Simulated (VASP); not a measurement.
# Re (P6_3/mmc) in VASP: settings compared

The runs below take Re through relaxation of cell and atoms, single point, with PBEsol+D3(BJ), BHLYP.

Everything below comes from runs of VASP 6.6.1. Logs are shortened: lines on timing, memory, paths and dates and some standing lists are left out, and cuts for length are marked.

**1. The cell of the first run**

The structure is hexagonal, space group P6_3/mmc (No. 194). The conventional cell has a = 2.761 Å, b = 2.761 Å, c = 4.458 Å, α = 90.00°, β = 90.00°, γ = 120.00°. Re (site symmetry -6m2) has 12 Re at 2.74 to 2.76 Å within 3.6 Å.

**2. Relaxation of cell and atoms, PBEsol+D3(BJ)**

File INCAR:

```
SYSTEM = Re
ALGO     = Normal         ! electronic algorithm
EDIFF    = 1E-7           ! SCF threshold, eV
EDIFFG   = -0.02          ! ionic threshold
ENCUT    = 600            ! plane-wave cutoff, eV
GGA      = PS             ! functional
IBRION   = 2              ! ionic algorithm
ISIF     = 3              ! what is computed and relaxed
ISMEAR   = -1             ! smearing method
IVDW     = 12             ! dispersion correction
LASPH    = .TRUE.         ! aspherical terms in the spheres
LCHARG   = .FALSE.        ! write CHGCAR
LREAL    = .FALSE.        ! projectors in reciprocal space
LWAVE    = .FALSE.        ! write WAVECAR
NELM     = 80             ! most SCF steps
NSW      = 80             ! ionic steps
PREC     = Accurate       ! precision mode
SIGMA    = 0.05           ! smearing width, eV
```

File KPOINTS:

```
k-points
0
G
  11 11 6
  0 0 0
```

File POSCAR:

```
Re
1.0
    2.7608000000      0.0000000000      0.0000000000
   -1.3804000000      2.3909229348      0.0000000000
    0.0000000000      0.0000000000      4.4582000000
Re
2
Direct
    0.6666666667      0.3333333333      0.7500000000
    0.3333333333      0.6666666667      0.2500000000
```

Potentials or basis: VASP PAW PBE potentials, release 64 (Re).

On the command line:

```console
$ cat potpaw_PBE.64/Re/POTCAR > POTCAR
$ mpirun -np 1 vasp_std > vasp.out
```

OUTCAR:

```text
SYSTEM = Re
   EDIFF = 1E-7
   EDIFFG = -0.02
   ENCUT = 600
   GGA = PS
   IBRION = 2
   ISIF = 3
   ISMEAR = -1
   IVDW = 12
   LASPH = .TRUE.
   LREAL = .FALSE.
   NELM = 80
   NSW = 80
   PREC = Accurate
 IVDW          = 12

 ion  position               nearest neighbor table
   1  0.667  0.333  0.750-   2 2.74   2 2.74   2 2.74   2 2.74   2 2.74   2 2.74
   2  0.333  0.667  0.250-   1 2.74   1 2.74   1 2.74   1 2.74   1 2.74   1 2.74

  LATTYP: Found a hexagonal cell.
 ALAT       =     2.7608000000
 C/A-ratio  =     1.6148217908

  Lattice vectors:

 A1 = (   2.7608000000,   0.0000000000,   0.0000000000)
 A2 = (  -1.3804000000,   2.3909229348,   0.0000000000)
 A3 = (   0.0000000000,   0.0000000000,   4.4582000000)

Analysis of symmetry for initial positions (statically):
=====================================================================
 Subroutine PRICEL returns:
 Original cell was already a primitive cell.

 Routine SETGRP: Setting up the symmetry group for a
 hexagonal supercell.

 Subroutine GETGRP returns: Found 24 space group operations
 (whereof 12 operations were pure point group operations)
 out of a pool of 24 trial point group operations.

The static configuration has the point symmetry D_3d.
 The point group associated with its full space group is D_6h.

Analysis of symmetry for dynamics (positions and initial velocities):
=====================================================================
 Subroutine PRICEL returns:
 Original cell was already a primitive cell.

 Routine SETGRP: Setting up the symmetry group for a
 hexagonal supercell.

 Subroutine GETGRP returns: Found 24 space group operations
 (whereof 12 operations were pure point group operations)
 out of a pool of 24 trial point group operations.

The dynamic configuration has the point symmetry D_3d.
 The point group associated with its full space group is D_6h.

 Subroutine INISYM returns: Found 24 space group operations
 (whereof 12 operations are pure point group operations),
 and found     1 'primitive' translations

----------------------------------------------------------------------------------------

                                     Primitive cell

  volume of cell :      29.4280

  direct lattice vectors                    reciprocal lattice vectors
     2.760800000  0.000000000  0.000000000     0.362213851  0.209124264  0.000000000
    -1.380400000  2.390922935  0.000000000     0.000000000  0.418248529  0.000000000
     0.000000000  0.000000000  4.458200000     0.000000000  0.000000000  0.224305774

  length of vectors
     2.760800000  2.760800000  4.458200000     0.418248529  0.418248529  0.224305774

  position of ions in fractional coordinates (direct lattice)
     0.666666667  0.333333333  0.750000000
     0.333333333  0.666666667  0.250000000

  ion indices of the primitive-cell ions
   primitive index   ion index
                 1           1
                 2           2

----------------------------------------------------------------------------------------

 KPOINTS: k-points

Automatic generation of k-mesh.
 Grid dimensions read from file:
 generate k-points for:   11   11    6

 Generating k-lattice:

  Cartesian coordinates                     Fractional coordinates (reciprocal lattice)
     0.032928532  0.019011297  0.000000000     0.090909091 -0.000000000  0.000000000
     0.000000000  0.038022594  0.000000000     0.000000000  0.090909091  0.000000000
     0.000000000  0.000000000  0.037384296     0.000000000  0.000000000  0.166666667

  Length of vectors
     0.038022594  0.038022594  0.037384296

  Shift w.r.t. Gamma in fractional coordinates (k-lattice)
     0.000000000  0.000000000  0.000000000

 Subroutine IBZKPT returns following result:
 ===========================================

 Found     64 irreducible k-points:

 Following reciprocal coordinates:
            Coordinates               Weight
  0.000000  0.000000  0.000000      1.000000
  0.090909 -0.000000  0.000000      6.000000
  0.181818 -0.000000  0.000000      6.000000
[... 41 lines left out ...]
  volume/ion in A,a.u.               =      14.71        99.29
  Fermi-wavevector in a.u.,A,eV,Ry     =   1.278000  2.415070 22.222174  1.633284
  Thomas-Fermi vector in A             =   2.410568
   LORBIT       =      0    0 simple, 1 ext, 2 COOP (PROOUT), +10 PAW based schemes
   GGA     = PS    functional components
   LHFCALC =     F    Hartree Fock is set to
   AEXX    =    0.0000 exact exchange contribution
   IVDW    =    12    specifies the selected vdW correction
   LEPSILON=     F    determine dielectric tensor
   LRPA    =     F    only Hartree local field effects (RPA)
 conjugate gradient relaxation of ions
 non-spin polarized calculation
  energy-cutoff  :      600.00
  volume of cell :       29.43
 maximum number of plane-waves:      1014
 NGX is ok and might be reduce to    24

--------------------------------------- Ionic step        1  -------------------------------------------

 number of electron      14.0000000 magnetization

 Free energy of the ion-electron system (eV)
  ---------------------------------------------------
  ext. energy  EPLUGINS =         0.00000000
  ---------------------------------------------------
  free energy    TOTEN  =       -26.73745661 eV

  energy without entropy =      -26.72354881  energy(sigma->0) =      -26.73050271

------------------------ aborting loop because EDIFF is reached ----------------------------------------

 Edisp (eV)   -1.37238

 E8    (eV) :    -0.9946

  FORCE on cell =-STRESS in cart. coord.  units (eV):
  Direction    XX          YY          ZZ          XY          YZ          ZX
  --------------------------------------------------------------------------------------
  -------------------------------------------------------------------------------------
  Total      -2.14470    -2.14470    -2.13889     0.00000     0.00000     0.00000
  in kB    -116.76626  -116.76626  -116.44976     0.00000     0.00000     0.00000
  external pressure =     -116.66 kB  Pullay stress =        0.00 kB
[... 101 lines left out ...]
  energy  without entropy=      -28.1292960552  energy(sigma->0) =      -28.13572171

--------------------------------------- Ionic step        4  -------------------------------------------

 number of electron      14.0000000 magnetization

 Free energy of the ion-electron system (eV)
  ---------------------------------------------------
  ext. energy  EPLUGINS =         0.00000000
  ---------------------------------------------------
  free energy    TOTEN  =       -26.72857426 eV

  energy without entropy =      -26.71577476  energy(sigma->0) =      -26.72217451

 E-fermi :   8.0964     XC(G=0): -13.9806

 val. band max:        8.0648420704   @ k =   0.1818  -0.0000   0.1667
 cond. band min:       8.1501775504   @ k =   0.3636   0.1818   0.3333
 fundamental gap:      0.0853354800
 Fermi energy:         8.0963636233

 k-point     1 :       0.0000    0.0000    0.0000
  band No.  band energies     occupation
      1      -2.0170      2.00000
      2       1.2232      2.00000
      3       6.4196      2.00000
      4       6.4196      2.00000
      5       6.4257      2.00000
      6       7.3004      2.00000
      7       7.3004      2.00000
      8       8.2734      0.05632
      9       8.2734      0.05632
     10       8.7647      0.00000
     11      11.5950      0.00000
[... 309 lines left out ...]
 k-point    24 :       0.1818    0.0909    0.1667
  band No.  band energies     occupation
      1       0.3716      2.00000
      2       2.9887      2.00000
      3       4.3858      2.00000
      4       4.7266      2.00000
      5       6.0421      2.00000
      6       6.7674      2.00000
      7       7.4076      2.00000
      8       8.3861      0.00607
      9       9.1320      0.00000
     10       9.5453      0.00000
     11      12.0276      0.00000

 [... further k-points ...]

------------------------ aborting loop because EDIFF is reached ----------------------------------------

 Edisp (eV)   -1.41369

 E8    (eV) :    -1.0246

  FORCE on cell =-STRESS in cart. coord.  units (eV):
  Direction    XX          YY          ZZ          XY          YZ          ZX
  --------------------------------------------------------------------------------------
  -------------------------------------------------------------------------------------
  Total      -0.02963    -0.02963    -0.01623     0.00000    -0.00000     0.00000
  in kB      -1.66134    -1.66134    -0.91015     0.00000    -0.00000     0.00000
  external pressure =       -1.41 kB  Pullay stress =        0.00 kB
[... 17 lines left out ...]
  FREE ENERGIE OF THE ION-ELECTRON SYSTEM (eV)
  ---------------------------------------------------
  free  energy   TOTEN  =       -28.1422692586 eV

  energy  without entropy=      -28.1294697597  energy(sigma->0) =      -28.13586951

 reached required accuracy - stopping structural energy minimisation
```

Wall time 64 s (1 thread of AMD EPYC 7R13 (Zen 3), shared host); peak memory 0.16 GiB.

What came out:

```yaml
Free_energy: -28.1423 eV
Relaxed_volume: 14.29 Å³/atom
Relaxed_cell: a = 2.734 Å, b = 2.734 Å, c = 4.415 Å, α = 90.00°, β = 90.00°, γ = 120.00°
Space_group_after_relaxing_to_0.1_Å: P6_3/mmc (No. 194)
Energy_gained_by_relaxing: 16.2 meV/atom
Ionic_steps: 4
Pressure_after_relaxing: -0.1 GPa
Band_gap_on_the_k_mesh: zero (bands 7 and 8 overlap by 3.23 eV)
Dispersion_energy_per_atom: -0.707 eV
```

Stress tensor (GPa, compression positive):
```
-0.17  0.00  0.00
 0.00 -0.17  0.00
 0.00  0.00 -0.09
```

Step by step:
| step | energy change (eV) | largest force (eV/Å) | pressure (GPa) | volume (Å³) |
| --- | --- | --- | --- | --- |
| 1 | 0.0000 | 0.0000 | -11.67 | 29.43 |
| 2 | 0.6596 | 0.0000 | 71.78 | 25.10 |
| 3 | -0.0323 | 0.0000 | -0.73 | 28.62 |
| 4 | -0.0324 | 0.0000 | -0.14 | 28.57 |

Final structure:
```
CELL_PARAMETERS angstrom
2.73380 0.00000 0.00000
-1.36690 2.36754 0.00000
0.00000 0.00000 4.41473
ATOMIC_POSITIONS crystal
Re 0.66667 0.33333 0.75000
Re 0.33333 0.66667 0.25000
```

Levels at points of the mesh, in eV from the Fermi level:
```csv
k point,band 4,band 5,band 6,band 7,band 8,band 9,band 10,band 11
"(0.00, 0.00, 0.00)",-1.68,-1.67,-0.80,-0.80,0.18,0.18,0.67,3.50
"(0.00, 0.00, 0.50)",-2.48,-1.81,-1.81,-1.81,-1.81,2.66,2.66,2.66
```

Caveat: the PAW data sets were made with another functional, which shifts forces and pressure a little; spin-orbit coupling is left out, which moves the levels of the heavy elements.

**3. Single point, BHLYP**

This run uses another cell than the first one, of 14.13 Å³/atom.

File POSCAR:

```
Re
1.0
    2.7234873179      0.0000000000      0.0000000000
   -1.3617436590      2.3586092042      0.0000000000
    0.0000000000      0.0000000000      4.3979466679
Re
2
Direct
    0.6666666667      0.3333333333      0.7500000000
    0.3333333333      0.6666666667      0.2500000000
```

File INCAR.step1:

```
SYSTEM = Re
ALGO = Normal
EDIFF = 1E-5
ENCUT = 520
GGA = PE
ISIF = 2
ISMEAR = -1
LASPH = .True.
LCHARG = .False.
LREAL = .False.
LWAVE = .True.
NBANDS = 14
NELM = 80
PREC = Accurate
SIGMA = 0.05
```

File INCAR.step2:

```
SYSTEM = Re
AEXX = 0.5
AGGAC = 1.0
AGGAX = 0.5
ALDAC = 0.0
ALDAX = 0.5
ALGO = Normal
EDIFF = 1E-6
ENCUT = 520
GGA = B5
ISIF = 2
ISMEAR = -1
ISTART = 1
LASPH = .True.
LCHARG = .False.
LHFCALC = .True.
LREAL = .False.
LWAVE = .False.
NBANDS = 14
NELM = 80
PREC = Accurate
PRECFOCK = Normal
SIGMA = 0.05
```

File KPOINTS:

```
k-points
0
Gamma
  6 6 3
  0 0 0
```

Potentials or basis: VASP PAW PBE potentials, release 64 (Re).

On the command line:

```console
$ cat potpaw_PBE.64/Re/POTCAR > POTCAR
$ cp INCAR.step1 INCAR
$ mpirun -np 1 vasp_std > vasp.out
$ cp INCAR.step2 INCAR
$ mpirun -np 1 vasp_std > vasp.out
```

It took 18 min on 1 thread of AMD EPYC 9R14 (Zen 4), shared host; peak memory 0.13 GiB.

Results (log left out):

* Free energy: -34.9433 eV
* Pressure: 8.5 GPa
* Band gap on the k mesh: zero (bands 7 and 8 overlap by 5.26 eV)

Stress tensor (GPa, compression positive):
```
12.36  0.00  0.00
 0.00 12.36  0.00
 0.00  0.00  0.77
```

Levels at points of the mesh, in eV from the Fermi level:
```csv
k point,band 3,band 4,band 5,band 6,band 7,band 8,band 9,band 10,band 11,band 12
"(0.00, 0.00, 0.00)",-2.93,-2.93,-2.93,-1.58,-1.58,0.96,0.96,1.33,5.64,5.64
"(0.50, 0.00, 0.00)",-7.71,-3.47,-2.84,-2.64,-1.54,6.50,7.05,7.17,8.99,10.16
```

Caveat: the k points lie up to 0.48 Å⁻¹ apart, too coarse for converged energies and pressures of a metal; the PAW data sets were made with another functional, which shifts forces and pressure a little; spin-orbit coupling is left out, which moves the levels of the heavy elements.

**4. Single point, BHLYP**

File POSCAR:

```
Re
1.0
    2.7608000000      0.0000000000      0.0000000000
   -1.3804000000      2.3909229348      0.0000000000
    0.0000000000      0.0000000000      4.4582000000
Re
2
Direct
    0.6666666667      0.3333333333      0.7500000000
    0.3333333333      0.6666666667      0.2500000000
```

File INCAR.step1:

```
SYSTEM = Re
PREC = Accurate
ENCUT = 520
EDIFF = 1E-5
ISMEAR = -1
SIGMA = 0.05
LREAL = .False.
LASPH = .True.
NELM = 80
ALGO = Normal
ISIF = 2
LWAVE = .True.
GGA = PE
NBANDS = 14
```

File INCAR.step2:

```
SYSTEM = Re
PREC = Accurate
ENCUT = 520
EDIFF = 1E-6
ISMEAR = -1
SIGMA = 0.05
LREAL = .False.
LASPH = .True.
NELM = 80
ALGO = Normal
ISIF = 2
LWAVE = .False.
LCHARG = .True.
GGA = B5
LHFCALC = .True.
AEXX = 0.5
ALDAX = 0.5
AGGAX = 0.5
AGGAC = 1.0
ALDAC = 0.0
PRECFOCK = Normal
LELF = .True.
LVHAR = .True.
ISTART = 1
NBANDS = 14
```

File KPOINTS:

```
regular mesh
0
Gamma
  6 6 3
  0 0 0
```

On the command line:

```console
$ cat potpaw_PBE.64/Re/POTCAR > POTCAR
$ cp INCAR.step1 INCAR
$ mpirun -np 1 vasp_std > vasp.out
$ cp INCAR.step2 INCAR
$ mpirun -np 1 vasp_std > vasp.out
```

It took 17 min on 1 thread of AMD EPYC 9R14 (Zen 4), shared host; peak memory 0.15 GiB.

Results (log left out):

| Quantity | Value |
| --- | --- |
| Free energy | -34.9385 eV |
| Pressure | -9.2 GPa |
| Band gap on the k mesh | zero (bands 7 and 8 overlap by 4.98 eV) |

Stress tensor (GPa, compression positive):
```
 -5.41   0.00   0.00
  0.00  -5.41   0.00
  0.00   0.00 -16.69
```

Levels at points of the mesh, in eV from the Fermi level:
| k point | band 4 | band 5 | band 6 | band 7 | band 8 | band 9 | band 10 | band 11 |
| --- | --- | --- | --- | --- | --- | --- | --- | --- |
| (0.00, 0.00, 0.00) | -2.79 | -2.79 | -1.51 | -1.51 | 0.95 | 0.95 | 1.22 | 5.42 |
| (0.50, 0.00, 0.00) | -3.30 | -2.82 | -2.55 | -1.50 | 6.21 | 6.73 | 6.84 | 8.57 |

Caveat: the k points lie up to 0.47 Å⁻¹ apart, too coarse for converged energies and pressures of a metal; the PAW data sets were made with another functional, which shifts forces and pressure a little; spin-orbit coupling is left out, which moves the levels of the heavy elements.

**5. Single point, BHLYP**

This run uses another cell than the first one, of 15.01 Å³/atom.

File POSCAR:

```
Re
1.0
    2.7790839766      0.0000000000      0.0000000000
   -1.3895419883      2.4067573230      0.0000000000
    0.0000000000      0.0000000000      4.4877253638
Re
2
Direct
    0.6666666667      0.3333333333      0.7500000000
    0.3333333333      0.6666666667      0.2500000000
```

File INCAR.step1:

```
SYSTEM = Re
ALGO = Normal
EDIFF = 1E-5
ENCUT = 520
GGA = PE
ISIF = 2
ISMEAR = -1
LASPH = .TRUE.
LCHARG = .FALSE.
LREAL = .FALSE.
LWAVE = .TRUE.
NBANDS = 14
NELM = 60
PREC = Accurate
SIGMA = 0.05
```

File INCAR.step2:

```
SYSTEM = Re
AEXX = 0.5
AGGAC = 1.0
AGGAX = 0.5
ALDAC = 0.0
ALDAX = 0.5
ALGO = Normal
EDIFF = 1E-6
ENCUT = 520
GGA = B5
ISIF = 2
ISMEAR = -1
ISTART = 1
LASPH = .TRUE.
LCHARG = .FALSE.
LHFCALC = .TRUE.
LREAL = .FALSE.
LWAVE = .FALSE.
NBANDS = 14
NELM = 60
PREC = Accurate
PRECFOCK = Normal
SIGMA = 0.05
```

File KPOINTS:

```
k-points
0
G
  6 6 3
  0 0 0
```

On the command line:

```console
$ cat potpaw_PBE.64/Re/POTCAR > POTCAR
$ cp INCAR.step1 INCAR
$ mpirun -np 1 vasp_std > vasp.out
$ cp INCAR.step2 INCAR
$ mpirun -np 1 vasp_std > vasp.out
```

Wall time 14 min (1 thread of AMD EPYC 9R14 (Zen 4), shared host); peak memory 0.15 GiB.

It converged, with:

* Free energy: -34.8908 eV
* Pressure: -16.7 GPa
* Band gap on the k mesh: zero (bands 7 and 8 overlap by 4.86 eV)

Stress tensor (GPa, compression positive):
```
-12.96   0.00   0.00
  0.00 -12.96   0.00
  0.00   0.00 -24.17
```

Levels at points of the mesh, in eV from the Fermi level:
| k point | band 4 | band 5 | band 6 | band 7 | band 8 | band 9 | band 10 | band 11 |
| --- | --- | --- | --- | --- | --- | --- | --- | --- |
| (0.00, 0.00, 0.00) | -2.72 | -2.72 | -1.48 | -1.48 | 0.94 | 0.94 | 1.18 | 5.31 |
| (0.50, 0.00, 0.00) | -3.23 | -2.80 | -2.51 | -1.49 | 6.08 | 6.57 | 6.69 | 8.37 |

Caveat: the k points lie up to 0.47 Å⁻¹ apart, too coarse for converged energies and pressures of a metal; the PAW data sets were made with another functional, which shifts forces and pressure a little; spin-orbit coupling is left out, which moves the levels of the heavy elements.

**6. Summary**

```tsv
task	level	cell	k mesh	cutoff (eV)	grid for exact exchange (PRECFOCK)	share of exact exchange	gap on the mesh (eV)	pressure (GPa)
relaxation of cell and atoms	PBEsol+D3(BJ)	relaxed from a = 2.761, b = 2.761, c = 4.458 Å, angles 90.0, 90.0, 120.0°, 2 atoms	11 × 11 × 6	600	-	-	none	-0.1
single point	BHLYP	a = 2.723, b = 2.723, c = 4.398 Å, angles 90.0, 90.0, 120.0°, 2 atoms	6 × 6 × 3	520	Normal	0.5	none	8.5
single point	BHLYP	a = 2.761, b = 2.761, c = 4.458 Å, angles 90.0, 90.0, 120.0°, 2 atoms	6 × 6 × 3	520	Normal	0.5	none	-9.2
single point	BHLYP	a = 2.779, b = 2.779, c = 4.488 Å, angles 90.0, 90.0, 120.0°, 2 atoms	6 × 6 × 3	520	Normal	0.5	none	-16.7
```

Alike in all rows: potentials or basis VASP PAW PBE potentials, release 64 (Re); no spin polarisation; smearing fermi-dirac 0.05 eV.

Caveats: some runs use coarse meshes; the PAW data sets were made with another functional, which shifts forces and pressure a little; spin-orbit coupling is left out, which moves the levels of the heavy elements.

Total energies depend on the potentials used, so only differences within one code and one set of settings carry meaning.

The gap in the log of VASP goes by the Fermi energy; the results here count the filled bands.